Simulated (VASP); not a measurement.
# Al3GaN4 (P1) in VASP: relaxation of cell and atoms with PBEsol

Aim: the relaxation of cell and atoms of Al3GaN4 with PBEsol.

Everything below comes from runs of VASP 6.6.1. Logs are shortened: lines on timing, memory, paths and dates and some standing lists are left out, and cuts for length are marked.

## 1. The cell of the first run

The typed cell holds 8 atoms: a = 4.533 Å, b = 4.428 Å, c = 4.167 Å, α = 83.57°, β = 84.73°, γ = 94.18°.

## 2. Relaxation of cell and atoms, PBEsol

Input file INCAR:

```
SYSTEM = Al3GaN4
PREC     = Accurate       ! precision mode
ENCUT    = 600            ! plane-wave cutoff, eV
EDIFF    = 1E-6           ! SCF threshold, eV
ISMEAR   = 0              ! smearing method
SIGMA    = 0.05           ! smearing width, eV
LREAL    = .False.        ! projectors in reciprocal space
LASPH    = .True.         ! aspherical terms in the spheres
NELM     = 60             ! most SCF steps
ALGO     = Normal         ! electronic algorithm
ISIF     = 3              ! what is computed and relaxed
LWAVE    = .False.        ! write WAVECAR
LCHARG   = .False.        ! write CHGCAR
GGA      = PS             ! functional
IBRION   = 2              ! ionic algorithm
NSW      = 100            ! ionic steps
EDIFFG   = -0.01          ! ionic threshold
```

Input file KPOINTS:

```
Automatic mesh
0
Gamma
  6 6 6
  0 0 0
```

Input file POSCAR:

```
Al3GaN4
1.0
    4.5248162657     -0.1693143114      0.2047868652
   -0.1693143114      4.4176162694      0.2449098038
    0.2047868652      0.2449098038      4.1550158308
Al Ga N
3 1 4
Direct
    0.4782560876      0.5472711699      0.0296903479
    0.4798343670     -0.0288990036      0.5446302184
    0.0191487591      0.5291024833      0.5050507795
    0.0339245020     -0.0149459340      0.0196423678
    0.7856487620      0.7448659863      0.2073908838
    0.7369212222      0.2288990974      0.7416239668
    0.2639758377      0.7462019513      0.7299605749
    0.2022904623      0.2475042495      0.2220108608
```

Potentials or basis: VASP PAW PBE potentials, release 64 (Al, Ga_d, N).

Started as:

```
> cat potpaw_PBE.64/Al/POTCAR potpaw_PBE.64/Ga_d/POTCAR potpaw_PBE.64/N/POTCAR > POTCAR
> mpirun -np 1 vasp_std > vasp.out
```

OUTCAR:

```text
SYSTEM = Al3GaN4
   PREC = Accurate
   ENCUT = 600
   EDIFF = 1E-6
   ISMEAR = 0
   LREAL = .False.
   LASPH = .True.
   NELM = 60
   ISIF = 3
   GGA = PS
   IBRION = 2
   NSW = 100
   EDIFFG = -0.01

 ion  position               nearest neighbor table
   1  0.478  0.547  0.030-   8 1.82   7 1.84   5 1.85   6 2.27   2 2.60   3 2.73   4 2.90   2 3.00
                             4 3.06   4 3.09   3 3.14   2 3.15   3 3.16   3 3.29
   2  0.480  0.971  0.545-   7 1.45   6 1.88   8 2.25   5 2.25   1 2.60   4 2.71   3 2.79   1 3.00
                             4 3.11   1 3.15   3 3.24   3 3.33   3 3.35
   3  0.019  0.529  0.505-   7 1.81   6 1.90   5 1.92   8 1.98   4 2.69   1 2.73   2 2.79   4 3.05
                             4 3.11   1 3.14   1 3.16   2 3.24   1 3.29   2 3.33   2 3.35
   4  0.034  0.985  0.020-   5 1.58   8 1.69   7 1.97   6 2.13   3 2.69   2 2.71   1 2.90   3 3.05
                             1 3.06   1 3.09   3 3.11   2 3.11
   5  0.786  0.745  0.207-   4 1.58   1 1.85   3 1.92   2 2.25
   6  0.737  0.229  0.742-   2 1.88   3 1.90   4 2.13   1 2.27
   7  0.264  0.746  0.730-   2 1.45   3 1.81   1 1.84   4 1.97
   8  0.202  0.248  0.222-   4 1.69   1 1.82   3 1.98   2 2.25

  LATTYP: Found a triclinic cell.
 ALAT       =     6.1008764857
 B/A-ratio  =     0.7429443188
 C/A-ratio  =     1.0508176886
 COS(alpha) =     0.0093647147
 COS(beta)  =     0.5609751378
 COS(gamma) =     0.6900049405

  Lattice vectors:

 A1 = (  -4.3555019543,  -4.2483019580,  -0.4496966690)
 A2 = (  -4.5248162657,   0.1693143114,  -0.2047868652)
 A3 = (  -0.0354725538,  -4.6625260732,  -4.3999256346)

Analysis of symmetry for initial positions (statically):
=====================================================================
 Subroutine PRICEL returns:
 Original cell was already a primitive cell.

 Routine SETGRP: Setting up the symmetry group for a
 triclinic supercell.

 Subroutine GETGRP returns: Found  1 space group operations
 (whereof  1 operations were pure point group operations)
 out of a pool of  2 trial point group operations.

The static configuration has the point symmetry C_1 .

Analysis of symmetry for dynamics (positions and initial velocities):
=====================================================================
 Subroutine PRICEL returns:
 Original cell was already a primitive cell.

 Routine SETGRP: Setting up the symmetry group for a
 triclinic supercell.

 Subroutine GETGRP returns: Found  1 space group operations
 (whereof  1 operations were pure point group operations)
 out of a pool of  2 trial point group operations.

The dynamic configuration has the point symmetry C_1 .

 Subroutine INISYM returns: Found  1 space group operations
 (whereof  1 operations are pure point group operations),
 and found     1 'primitive' translations

----------------------------------------------------------------------------------------

                                     Primitive cell

  volume of cell :      82.4614

  direct lattice vectors                    reciprocal lattice vectors
     4.524816266 -0.169314311  0.204786865     0.221864724  0.009139520 -0.011473684
    -0.169314311  4.417616269  0.244909804     0.009139520  0.227485058 -0.013859147
     0.204786865  0.244909804  4.155015831    -0.011473684 -0.013859147  0.242055372

  length of vectors
     4.532611525  4.427638383  4.167262294     0.222349122  0.228090022  0.242723143

  position of ions in fractional coordinates (direct lattice)
     0.478256088  0.547271170  0.029690348
     0.479834367  0.971100996  0.544630218
     0.019148759  0.529102483  0.505050780
     0.033924502  0.985054066  0.019642368
     0.785648762  0.744865986  0.207390884
     0.736921222  0.228899097  0.741623967
     0.263975838  0.746201951  0.729960575
     0.202290462  0.247504249  0.222010861

  ion indices of the primitive-cell ions
   primitive index   ion index
                 1           1
                 2           2
                 3           3
                 4           4
                 5           5
                 6           6
                 7           7
                 8           8

----------------------------------------------------------------------------------------

 KPOINTS: Automatic mesh

Automatic generation of k-mesh.
 Grid dimensions read from file:
 generate k-points for:    6    6    6

 Generating k-lattice:

  Cartesian coordinates                     Fractional coordinates (reciprocal lattice)
     0.036977454  0.001523253 -0.001912281     0.166666667  0.000000000 -0.000000000
     0.001523253  0.037914176 -0.002309858     0.000000000  0.166666667 -0.000000000
    -0.001912281 -0.002309858  0.040342562    -0.000000000  0.000000000  0.166666667

  Length of vectors
     0.037058187  0.038015004  0.040453857

  Shift w.r.t. Gamma in fractional coordinates (k-lattice)
     0.000000000  0.000000000  0.000000000

 Subroutine IBZKPT returns following result:
 ===========================================

 Found    112 irreducible k-points:

 Following reciprocal coordinates:
            Coordinates               Weight
  0.000000  0.000000  0.000000      1.000000
  0.166667  0.000000  0.000000      2.000000
  0.333333  0.000000  0.000000      2.000000
  0.500000  0.000000  0.000000      1.000000
  0.000000  0.166667  0.000000      2.000000
  0.166667  0.166667  0.000000      2.000000
[... 16 lines left out ...]
  0.333333  0.000000  0.166667      2.000000
  0.500000  0.000000  0.166667      2.000000
 [... further k-points ...]
   k-points           NKPTS =    112   k-points in BZ     NKDIM =    112   number of bands    NBANDS=     26
   number of dos      NEDOS =    301   number of ions     NIONS =      8
   total plane-waves  NPLWV =  46656
   dimension x,y,z NGX =    36 NGY =   36 NGZ =   36
   dimension x,y,z NGXF=    72 NGYF=   72 NGZF=   72
   ions per type =               3   1   4
   NGX,Y,Z   is equivalent  to a cutoff of  13.20, 13.52, 14.36 a.u.
   NGXF,Y,Z  is equivalent  to a cutoff of  26.41, 27.03, 28.72 a.u.
 SYSTEM =  Al3GaN4
   PREC   = accura    normal or accurate (medium, high low for compatibility)
   ISTART =      0    job   : 0-new  1-cont  2-samecut
   ICHARG =      2    charge: 1-file 2-atom 10-const
   ISPIN  =      1    spin polarized calculation?
   LNONCOLLINEAR =      F non collinear calculations
   LSORBIT =      F    spin-orbit coupling
   LASPH  =      T    aspherical Exc in radial PAW
   ENCUT  =  600.0 eV  44.10 Ry    6.64 a.u.   9.05  8.84  8.32*2*pi/ulx,y,z
   NELM   =     60;   NELMIN=  2; NELMDL= -5     # of ELM steps
   EDIFF  = 0.1E-05   stopping-criterion for ELM
   LREAL  =      F    real-space projection
   EDIFFG = -.1E-01   stopping-criterion for IOM
   NSW    =    100    number of steps for IOM
   IBRION =      2    ionic relax: 0-MD 1-quasi-New 2-CG
   NFREE  =      1    steps in history (QN), initial steepest desc. (CG)
   ISIF   =      3    stress and relaxation
   ISYM   =      2    0-nonsym 1-usesym 2-fastsym
   POTIM  = 0.5000    time-step for ionic-motion
   TEBEG  =    0.0;   TEEND  =   0.0 temperature during run
   PSTRESS=    0.0 pullay stress
   NELECT =      42.0000    total number of electrons
   NUPDOWN=      -1.0000    fix difference up-down
   EMIN   =  10.00;   EMAX   =-10.00  energy-range for DOS
   EFERMI =   0.00;   METHOD = LEGACY
   ISMEAR =     0;   SIGMA  =   0.05  broadening in eV -4-tet -1-fermi 0-gaus
   EFERMI_NEDOS =   21; number of points for ismear=-14 and -15
   IALGO  =     38    algorithm
   IMIX   =      4    mixing-type and parameters
     AMIX     =   0.40;   BMIX     =  1.00
     AMIX_MAG =   1.60;   BMIX_MAG =  1.00
  volume/ion in A,a.u.               =      10.31        69.56
  Fermi-wavevector in a.u.,A,eV,Ry     =   1.307397  2.470623 23.256275  1.709288
  Thomas-Fermi vector in A             =   2.438135
   LORBIT       =      0    0 simple, 1 ext, 2 COOP (PROOUT), +10 PAW based schemes
   GGA     = PS    functional components
   LHFCALC =     F    Hartree Fock is set to
   AEXX    =    0.0000 exact exchange contribution
   IVDW    =     0    specifies the selected vdW correction
   LEPSILON=     F    determine dielectric tensor
   LRPA    =     F    only Hartree local field effects (RPA)
 conjugate gradient relaxation of ions
 non-spin polarized calculation
 Gauss-broadening in eV      SIGMA  =   0.05
  energy-cutoff  :      600.00
  volume of cell :       82.46
 maximum number of plane-waves:      2771
   NGX = 19   NGY = 17   NGZ = 17

--------------------------------------- Ionic step        1  -------------------------------------------

 number of electron      42.0000000 magnetization

 Free energy of the ion-electron system (eV)
  ---------------------------------------------------
  ext. energy  EPLUGINS =         0.00000000
  ---------------------------------------------------
  free energy    TOTEN  =       -51.51038213 eV

  energy without entropy =      -51.51011235  energy(sigma->0) =      -51.51024724

------------------------ aborting loop because EDIFF is reached ----------------------------------------

  FORCE on cell =-STRESS in cart. coord.  units (eV):
  Direction    XX          YY          ZZ          XY          YZ          ZX
  --------------------------------------------------------------------------------------
  -------------------------------------------------------------------------------------
  Total       17.9596358     21.1923053     16.6614830     22.2927876    -17.4670643    -16.1956409
  in kB      348.9451698    411.7540379    323.7228239    433.1357622   -339.3747943   -314.6717862
  external PRESSURE =     361.4740105 kB  Pullay stress =       0.0000000 kB
[... 107 lines left out ...]
  FREE ENERGIE OF THE ION-ELECTRON SYSTEM (eV)
  ---------------------------------------------------
  free  energy   TOTEN  =       -53.3025816486 eV

  energy  without entropy=      -53.2993492756  energy(sigma->0) =      -53.30096546

[... ionic steps 4 to 18 ...]

--------------------------------------- Ionic step       19  -------------------------------------------

 number of electron      41.9999990 magnetization

------------------------ aborting loop because EDIFF is reached ----------------------------------------
[... 79 lines left out ...]
--------------------------------------- Ionic step       21  -------------------------------------------

 number of electron      41.9999989 magnetization

 Free energy of the ion-electron system (eV)
  ---------------------------------------------------
  ext. energy  EPLUGINS =         0.00000000
  ---------------------------------------------------
  free energy    TOTEN  =       -59.95637676 eV

  energy without entropy =      -59.95637676  energy(sigma->0) =      -59.95637676

 E-fermi :   5.8824     XC(G=0): -11.3322

 val. band max:        5.6268374559   @ k =   0.0000   0.0000   0.0000
 cond. band min:       8.9416049755   @ k =   0.0000   0.0000   0.0000
 fundamental gap:      3.3147675196
 Fermi energy:         5.8824472340

 k-point     1 :       0.0000    0.0000    0.0000
  band No.  band energies     occupation
      1      -9.5359      2.00000
      2      -7.7736      2.00000
      3      -7.7730      2.00000
      4      -7.7721      2.00000
      5      -6.9820      2.00000
      6      -6.9818      2.00000
[... 685 lines left out ...]
     25      11.8779      0.00000
     26      14.1351      0.00000

 [... further k-points ...]

------------------------ aborting loop because EDIFF is reached ----------------------------------------

  FORCE on cell =-STRESS in cart. coord.  units (eV):
  Direction    XX          YY          ZZ          XY          YZ          ZX
  --------------------------------------------------------------------------------------
  -------------------------------------------------------------------------------------
  Total        0.0121916      0.0057811      0.0058319      0.0209772     -0.0024443     -0.0002285
  in kB        0.2284107      0.1083097      0.1092606      0.3930111     -0.0457937     -0.0042814
  external PRESSURE =       0.1486603 kB  Pullay stress =       0.0000000 kB
[... 23 lines left out ...]
  FREE ENERGIE OF THE ION-ELECTRON SYSTEM (eV)
  ---------------------------------------------------
  free  energy   TOTEN  =       -59.9563767575 eV

  energy  without entropy=      -59.9563767575  energy(sigma->0) =      -59.95637676

 reached required accuracy - stopping structural energy minimisation
```

Run time: 25 min. Hardware: 1 thread of Intel Xeon 6975P-C (Granite Rapids), shared host; peak memory 0.41 GiB.

What came out:

```
Free energy                           : -59.9564 eV
Relaxed volume                        : 10.69 Å³/atom
Relaxed cell                          : a = 4.405 Å, b = 4.406 Å, c = 4.406 Å, α = 90.00°, β = 90.00°, γ = 90.01°
Space group after relaxing (to 0.1 Å) : P-43m (No. 215)
Energy gained by relaxing             : 1055.7 meV/atom
Ionic steps                           : 21
Pressure after relaxing               : 0.0 GPa
Largest force after relaxing          : 0.009 eV/Å
Band gap on the k mesh                : 3.31 eV
```

Forces in eV/Å, atoms in the order of the input:
```
Al  -0.002  0.000 -0.004
Al   0.001  0.001 -0.004
Al   0.004  0.000  0.007
Ga  -0.001 -0.001 -0.003
N    0.000 -0.001  0.001
N    0.001  0.002  0.002
N   -0.006  0.001  0.002
N    0.003 -0.001 -0.001
```

The path:
| step | energy change (eV) | largest force (eV/Å) | pressure (GPa) | volume (Å³) |
| --- | --- | --- | --- | --- |
| 1 | 0.0000 | 21.5061 | 36.15 | 82.46 |
| 2 | -0.5351 | 6.9774 | -8.41 | 110.11 |
| 3 | -1.7922 | 7.2782 | -7.87 | 106.44 |
| 4 | -2.6254 | 7.2108 | -7.44 | 103.65 |
| 5 | -4.7898 | 5.0832 | -4.06 | 93.07 |
| 6 | -5.2938 | 5.1491 | 1.44 | 87.77 |
| 7 | -7.2751 | 2.2325 | -7.53 | 90.88 |
| 8 | -7.2980 | 2.3376 | -7.57 | 90.54 |
| 9 | -8.1584 | 2.1788 | 0.83 | 85.50 |
| 10 | -8.1650 | 2.1849 | 1.91 | 85.05 |
| 11 | -8.3843 | 0.7249 | 0.57 | 85.30 |
| 12 | -8.3904 | 0.5312 | 0.58 | 85.27 |
| 13 | -8.4291 | 0.2624 | -0.36 | 85.67 |
| 14 | -8.4293 | 0.2664 | -0.41 | 85.70 |
| 15 | -8.4420 | 0.1434 | -0.02 | 85.53 |
| 16 | -8.4430 | 0.1635 | 0.14 | 85.47 |
| 17 | -8.4455 | 0.0582 | -0.03 | 85.53 |
| 18 | -8.4455 | 0.0636 | -0.05 | 85.54 |
| 19 | -8.4459 | 0.0250 | 0.02 | 85.51 |
| 20 | -8.4459 | 0.0251 | 0.01 | 85.51 |
| 21 | -8.4460 | 0.0086 | 0.01 | 85.52 |

Final structure:
```
Al Ga N
1.0
     4.40526    0.00062   -0.00746
    -0.00133    4.40585   -0.00820
     0.00730    0.00806    4.40605
Al Ga N
3 1 4
Direct
  0.50003 0.49998 0.00005
  0.49997 0.00000 0.50006
  0.99992 0.50002 0.49990
  0.00007 0.00000 0.99998
  0.74474 0.74482 0.25523
  0.74476 0.25523 0.74476
  0.25531 0.74469 0.74474
  0.25521 0.25527 0.25529
```

Caveat: the PAW data sets were made with another functional, which shifts forces and pressure a little.
